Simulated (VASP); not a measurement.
# Hf4H3 (P6mm) in VASP: single point with PBE

Aim: the single point of Hf4H3 with PBE.

All numbers are computed with VASP 6.6.1; they aren't measurements. Logs are shortened: lines on timing, memory, paths and dates and some standing lists are left out, and cuts for length are marked.

### Step 1. The cell of the first run

The structure is hexagonal, space group P6mm (No. 183). Conventional cell: a = 4.997 Å, b = 4.997 Å, c = 5.973 Å, α = 90.00°, β = 90.00°, γ = 120.00°. Within 3.3 Å of Hf (site symmetry 6mm) lie 6 H at 2.50 Å and 8 Hf at 2.71 to 3.27 Å. Hf (site symmetry 6mm) has 8 Hf at 2.71 to 3.27 Å within 3.6 Å. Hf (site symmetry 3m) has 3 H at 2.05 Å within 2.7 Å. H (site symmetry 2mm) has 4 Hf at 2.05 to 2.50 Å and 4 H at 2.50 Å within 2.7 Å.

The cell was generated, and may not be a known phase.

### Step 2. Single point, PBE

Contents of INCAR:

```
SYSTEM = Hf4H3
  ALGO = Normal
  EDIFF = 1E-6
  ENCUT = 500
  GGA = PE
  GGA_COMPAT = .False.
  ISIF = 2
  ISMEAR = 0
  LASPH = .True.
  LCHARG = .False.
  LREAL = .False.
  LWAVE = .False.
  NBANDS = 30
  NELM = 120
  PREC = Accurate
  SIGMA = 0.2
```

Contents of KPOINTS:

```
k-points
0
Gamma
  4 4 3
  0 0 0
```

Contents of POSCAR:

```
Hf4H3
1.0
    4.9967808461      0.0000000000      0.0000000000
   -2.4983904230      4.3273391499      0.0000000000
    0.0000000000      0.0000000000      5.9725827442
Hf H
4 3
Direct
    0.0000000000      0.0000000000      0.0636427386
    0.0000000000      0.0000000000      0.6103125380
    0.3333333333      0.6666666667      0.8350412614
    0.6666666667      0.3333333333      0.8350412614
    0.5000000000      0.0000000000      0.0798019202
    0.0000000000      0.5000000000      0.0798019202
    0.5000000000      0.5000000000      0.0798019202
```

Potentials or basis: VASP PAW PBE potentials, release 64 (Hf_pv, H).

On the command line:

```
$ cat potpaw_PBE.64/Hf_pv/POTCAR potpaw_PBE.64/H/POTCAR > POTCAR
$ mpirun -np 1 vasp_std > vasp.out
```

OUTCAR:

```text
SYSTEM = Hf4H3
   EDIFF = 1E-6
   ENCUT = 500
   GGA = PE
   ISIF = 2
   ISMEAR = 0
   LASPH = .True.
   LREAL = .False.
   NELM = 120
   PREC = Accurate

 ion  position               nearest neighbor table
   1  0.000  0.000  0.064-   2 2.71   3 3.19   4 3.19   4 3.19   3 3.19   4 3.19   3 3.19   2 3.27

   2  0.000  0.000  0.610-   1 2.71   3 3.18   4 3.18   4 3.18   3 3.18   4 3.18   3 3.18   1 3.27

   3  0.333  0.667  0.835-   6 2.05   5 2.05   7 2.05   4 2.88   4 2.88   4 2.88   2 3.18   2 3.18
                             2 3.18   1 3.19   1 3.19   1 3.19
   4  0.667  0.333  0.835-   6 2.05   5 2.05   7 2.05   3 2.88   3 2.88   3 2.88   2 3.18   2 3.18
                             2 3.18   1 3.19   1 3.19   1 3.19
   5  0.500  0.000  0.080-   3 2.05   4 2.05
   6  0.000  0.500  0.080-   3 2.05   4 2.05
   7  0.500  0.500  0.080-   3 2.05   4 2.05

  LATTYP: Found a hexagonal cell.
 ALAT       =     4.9967808461
 C/A-ratio  =     1.1952861108

  Lattice vectors:

 A1 = (   4.9967808461,   0.0000000000,   0.0000000000)
 A2 = (  -2.4983904230,   4.3273391499,   0.0000000000)
 A3 = (   0.0000000000,   0.0000000000,   5.9725827442)

Analysis of symmetry for initial positions (statically):
=====================================================================
 Subroutine PRICEL returns:
 Original cell was already a primitive cell.

 Routine SETGRP: Setting up the symmetry group for a
 hexagonal supercell.

 Subroutine GETGRP returns: Found 12 space group operations
 (whereof 12 operations were pure point group operations)
 out of a pool of 24 trial point group operations.

The static configuration has the point symmetry C_6v.

Analysis of symmetry for dynamics (positions and initial velocities):
=====================================================================
 Subroutine PRICEL returns:
 Original cell was already a primitive cell.

 Routine SETGRP: Setting up the symmetry group for a
 hexagonal supercell.

 Subroutine GETGRP returns: Found 12 space group operations
 (whereof 12 operations were pure point group operations)
 out of a pool of 24 trial point group operations.

The dynamic configuration has the point symmetry C_6v.

 Subroutine INISYM returns: Found 12 space group operations
 (whereof 12 operations are pure point group operations),
 and found     1 'primitive' translations

----------------------------------------------------------------------------------------

                                     Primitive cell

  volume of cell :     129.1438

  direct lattice vectors                    reciprocal lattice vectors
     4.996780846  0.000000000  0.000000000     0.200128849  0.115544445  0.000000000
    -2.498390423  4.327339150  0.000000000     0.000000000  0.231088890  0.000000000
     0.000000000  0.000000000  5.972582744     0.000000000  0.000000000  0.167431753

  length of vectors
     4.996780846  4.996780846  5.972582744     0.231088890  0.231088890  0.167431753

  position of ions in fractional coordinates (direct lattice)
     0.000000000  0.000000000  0.063642739
     0.000000000  0.000000000  0.610312538
     0.333333333  0.666666667  0.835041261
     0.666666667  0.333333333  0.835041261
     0.500000000  0.000000000  0.079801920
     0.000000000  0.500000000  0.079801920
     0.500000000  0.500000000  0.079801920

  ion indices of the primitive-cell ions
   primitive index   ion index
                 1           1
                 2           2
                 3           3
                 4           4
                 5           5
                 6           6
                 7           7

----------------------------------------------------------------------------------------

 KPOINTS: k-points

Automatic generation of k-mesh.
 Grid dimensions read from file:
 generate k-points for:    4    4    3

 Generating k-lattice:

  Cartesian coordinates                     Fractional coordinates (reciprocal lattice)
     0.050032212  0.028886111  0.000000000     0.250000000  0.000000000  0.000000000
     0.000000000  0.057772222  0.000000000     0.000000000  0.250000000  0.000000000
     0.000000000  0.000000000  0.055810584     0.000000000  0.000000000  0.333333333

  Length of vectors
     0.057772222  0.057772222  0.055810584

  Shift w.r.t. Gamma in fractional coordinates (k-lattice)
     0.000000000  0.000000000  0.000000000

 Subroutine IBZKPT returns following result:
 ===========================================

 Found      8 irreducible k-points:

 Following reciprocal coordinates:
            Coordinates               Weight
  0.000000  0.000000  0.000000      1.000000
  0.250000  0.000000  0.000000      6.000000
  0.500000  0.000000  0.000000      3.000000
  0.250000  0.250000  0.000000      6.000000
  0.000000  0.000000  0.333333      2.000000
  0.250000  0.000000  0.333333     12.000000
  0.500000  0.000000  0.333333      6.000000
  0.250000  0.250000  0.333333     12.000000
   k-points           NKPTS =      8   k-points in BZ     NKDIM =      8   number of bands    NBANDS=     30
   number of dos      NEDOS =    301   number of ions     NIONS =      7
   total plane-waves  NPLWV =  62208
   dimension x,y,z NGX =    36 NGY =   36 NGZ =   48
   dimension x,y,z NGXF=    72 NGYF=   72 NGZF=   96
   ions per type =               4   3
   NGX,Y,Z   is equivalent  to a cutoff of  11.98, 11.98, 13.36 a.u.
   NGXF,Y,Z  is equivalent  to a cutoff of  23.95, 23.95, 26.72 a.u.
 SYSTEM =  Hf4H3
   PREC   = accura    normal or accurate (medium, high low for compatibility)
   ISTART =      0    job   : 0-new  1-cont  2-samecut
   ICHARG =      2    charge: 1-file 2-atom 10-const
   ISPIN  =      1    spin polarized calculation?
   LNONCOLLINEAR =      F non collinear calculations
   LSORBIT =      F    spin-orbit coupling
   LASPH  =      T    aspherical Exc in radial PAW
   ENCUT  =  500.0 eV  36.75 Ry    6.06 a.u.   9.11  9.11 10.89*2*pi/ulx,y,z
   NELM   =    120;   NELMIN=  2; NELMDL= -5     # of ELM steps
   EDIFF  = 0.1E-05   stopping-criterion for ELM
   LREAL  =      F    real-space projection
   EDIFFG = 0.1E-04   stopping-criterion for IOM
   NSW    =      0    number of steps for IOM
   IBRION =     -1    ionic relax: 0-MD 1-quasi-New 2-CG
   NFREE  =      0    steps in history (QN), initial steepest desc. (CG)
   ISIF   =      2    stress and relaxation
   ISYM   =      2    0-nonsym 1-usesym 2-fastsym
   POTIM  = 0.5000    time-step for ionic-motion
   TEBEG  =    0.0;   TEEND  =   0.0 temperature during run
   PSTRESS=    0.0 pullay stress
   NELECT =      43.0000    total number of electrons
   NUPDOWN=      -1.0000    fix difference up-down
   EMIN   =  10.00;   EMAX   =-10.00  energy-range for DOS
   EFERMI =   0.00;   METHOD = LEGACY
   ISMEAR =     0;   SIGMA  =   0.20  broadening in eV -4-tet -1-fermi 0-gaus
   EFERMI_NEDOS =   21; number of points for ismear=-14 and -15
   IALGO  =     38    algorithm
   IMIX   =      4    mixing-type and parameters
     AMIX     =   0.40;   BMIX     =  1.00
     AMIX_MAG =   1.60;   BMIX_MAG =  1.00
  volume/ion in A,a.u.               =      18.45       124.50
  Fermi-wavevector in a.u.,A,eV,Ry     =   1.134679  2.144233 17.517465  1.287497
  Thomas-Fermi vector in A             =   2.271384
   LORBIT       =      0    0 simple, 1 ext, 2 COOP (PROOUT), +10 PAW based schemes
   GGA     = PE    functional components
   LHFCALC =     F    Hartree Fock is set to
   AEXX    =    0.0000 exact exchange contribution
   IVDW    =     0    specifies the selected vdW correction
   LEPSILON=     F    determine dielectric tensor
   LRPA    =     F    only Hartree local field effects (RPA)
 non-spin polarized calculation
 Gauss-broadening in eV      SIGMA  =   0.20
  energy-cutoff  :      500.00
  volume of cell :      129.14
 maximum number of plane-waves:      3303
   NGX = 19   NGY = 19   NGZ = 21

 number of electron      42.9999998 magnetization

 Free energy of the ion-electron system (eV)
  ---------------------------------------------------
  ext. energy  EPLUGINS =         0.00000000
  ---------------------------------------------------
  free energy    TOTEN  =       -48.04525180 eV

  energy without entropy =      -47.92091891  energy(sigma->0) =      -47.98308536

 E-fermi :   2.8229     XC(G=0):  -9.5921

 val. band max:        2.8102619843   @ k =   0.2500   0.2500   0.3333
 cond. band min:       2.8269587558   @ k =   0.5000   0.0000   0.3333
 fundamental gap:      0.0166967716
 Fermi energy:         2.8229007653

 k-point     1 :       0.0000    0.0000    0.0000
  band No.  band energies     occupation
      1     -28.5360      2.00000
      2     -28.5064      2.00000
      3     -28.5064      2.00000
      4     -28.0083      2.00000
      5     -28.0083      2.00000
      6     -27.9754      2.00000
[... 22 lines left out ...]
     29       5.0898      0.00000
     30       6.6557      0.00000

 k-point     2 :       0.2500    0.0000    0.0000
  band No.  band energies     occupation
      1     -28.5580      2.00000
      2     -28.5351      2.00000
      3     -28.5152      2.00000
      4     -28.0727      2.00000
      5     -28.0576      2.00000
      6     -27.9110      2.00000
[... 22 lines left out ...]
     29       5.6348      0.00000
     30       6.3211      0.00000

 k-point     3 :       0.5000    0.0000    0.0000
  band No.  band energies     occupation
      1     -28.5720      2.00000
      2     -28.5626      2.00000
      3     -28.5183      2.00000
      4     -28.0992      2.00000
      5     -28.0337      2.00000
      6     -27.8425      2.00000
[... 22 lines left out ...]
     29       5.1775      0.00000
     30       6.3200      0.00000

 k-point     4 :       0.2500    0.2500    0.0000
  band No.  band energies     occupation
      1     -28.5872      2.00000
      2     -28.5326      2.00000
      3     -28.5219      2.00000
      4     -28.0877      2.00000
      5     -28.0154      2.00000
      6     -27.9593      2.00000
[... 22 lines left out ...]
     29       5.6791      0.00000
     30       6.7004      0.00000

 k-point     5 :       0.0000    0.0000    0.3333
  band No.  band energies     occupation
      1     -28.5039      2.00000
      2     -28.5039      2.00000
      3     -28.4422      2.00000
      4     -28.0083      2.00000
      5     -28.0083      2.00000
      6     -27.9768      2.00000
[... 22 lines left out ...]
     29       5.0038      0.00000
     30       5.5843      0.00000

 k-point     6 :       0.2500    0.0000    0.3333
  band No.  band energies     occupation
      1     -28.5321      2.00000
      2     -28.5242      2.00000
      3     -28.4552      2.00000
      4     -28.0767      2.00000
      5     -28.0582      2.00000
      6     -27.9131      2.00000
[... 22 lines left out ...]
     29       5.3399      0.00000
     30       5.5618      0.00000

 k-point     7 :       0.5000    0.0000    0.3333
  band No.  band energies     occupation
      1     -28.5593      2.00000
      2     -28.5171      2.00000
      3     -28.4831      2.00000
      4     -28.1046      2.00000
      5     -28.0329      2.00000
      6     -27.8420      2.00000
[... 22 lines left out ...]
     29       4.7511      0.00000
     30       5.7032      0.00000

 k-point     8 :       0.2500    0.2500    0.3333
  band No.  band energies     occupation
      1     -28.5363      2.00000
      2     -28.5299      2.00000
      3     -28.4856      2.00000
      4     -28.0851      2.00000
      5     -28.0192      2.00000
      6     -27.9567      2.00000
[... 22 lines left out ...]
     29       4.9254      0.00000
     30       5.8119      0.00000

------------------------ aborting loop because EDIFF is reached ----------------------------------------

  FORCE on cell =-STRESS in cart. coord.  units (eV):
  Direction    XX          YY          ZZ          XY          YZ          ZX
  --------------------------------------------------------------------------------------
  -------------------------------------------------------------------------------------
  Total       -0.2859387     -0.2859387     -0.3471671     -0.0000000      0.0000000     -0.0000000
  in kB       -3.5473993     -3.5473993     -4.3070091     -0.0000000      0.0000000     -0.0000000
  external PRESSURE =      -3.8006026 kB  Pullay stress =       0.0000000 kB

 VOLUME and BASIS-vectors are now :
 -----------------------------------------------------------------------------
  energy-cutoff  :      500.00
  volume of cell :      129.14
      direct lattice vectors                 reciprocal lattice vectors
     4.996780846  0.000000000  0.000000000     0.200128849  0.115544445  0.000000000
    -2.498390423  4.327339150  0.000000000     0.000000000  0.231088890  0.000000000
     0.000000000  0.000000000  5.972582744     0.000000000  0.000000000  0.167431753

 POSITION                                       TOTAL-FORCE (eV/Angst)
 -----------------------------------------------------------------------------------
      0.00000      0.00000      0.38011         0.000000      0.000000     -0.108703
      0.00000      0.00000      3.64514         0.000000     -0.000000      0.121776
     -0.00000      2.88489      4.98735        -0.000000      0.000000      0.034589
      2.49839      1.44245      4.98735        -0.000000     -0.000000      0.034589
      2.49839      0.00000      0.47662         0.000000     -0.000000     -0.027417
     -1.24920      2.16367      0.47662         0.000000     -0.000000     -0.027417
      1.24920      2.16367      0.47662         0.000000     -0.000000     -0.027417
 -----------------------------------------------------------------------------------
    total drift:                               -0.000000     -0.000000      0.000217

  FREE ENERGIE OF THE ION-ELECTRON SYSTEM (eV)
  ---------------------------------------------------
  free  energy   TOTEN  =       -48.0452518022 eV

  energy  without entropy=      -47.9209189105  energy(sigma->0) =      -47.98308536
```

Wall time 43 s (1 thread of Intel Xeon 8481C, shared host); peak memory 0.24 GiB.

Results:

```yaml
Free_energy: -48.0453 eV
Pressure: -0.4 GPa
Largest_force: 0.122 eV/Å
Band_gap_on_the_k_mesh: zero (an odd number of electrons rules out a gap without spin polarisation)
```

Forces in eV/Å, atoms in the order of the input:
```
Hf   0.000  0.000 -0.109
Hf   0.000  0.000  0.122
Hf   0.000  0.000  0.035
Hf   0.000  0.000  0.035
H    0.000  0.000 -0.027
H    0.000  0.000 -0.027
H    0.000  0.000 -0.027
```

Levels at points of the mesh, in eV from the Fermi level:
| k point | band 18 | band 19 | band 20 | band 21 | band 22 | band 23 | band 24 | band 25 | band 26 | band 27 |
| --- | --- | --- | --- | --- | --- | --- | --- | --- | --- | --- |
| (0.00, 0.00, 0.00) | -2.00 | -1.47 | -1.37 | -0.55 | -0.55 | 1.40 | 1.73 | 1.73 | 1.74 | 1.74 |
| (0.50, 0.00, 0.00) | -2.39 | -1.56 | -0.66 | -0.53 | -0.06 | 0.43 | 0.62 | 1.10 | 1.22 | 1.24 |

Caveat: the k points lie up to 0.36 Å⁻¹ apart, too coarse for converged energies and pressures of a metal; spin-orbit coupling is left out, which moves the levels of the heavy elements; an odd number of electrons without spin polarisation forces a metal; a magnetic or distorted state may lie lower.
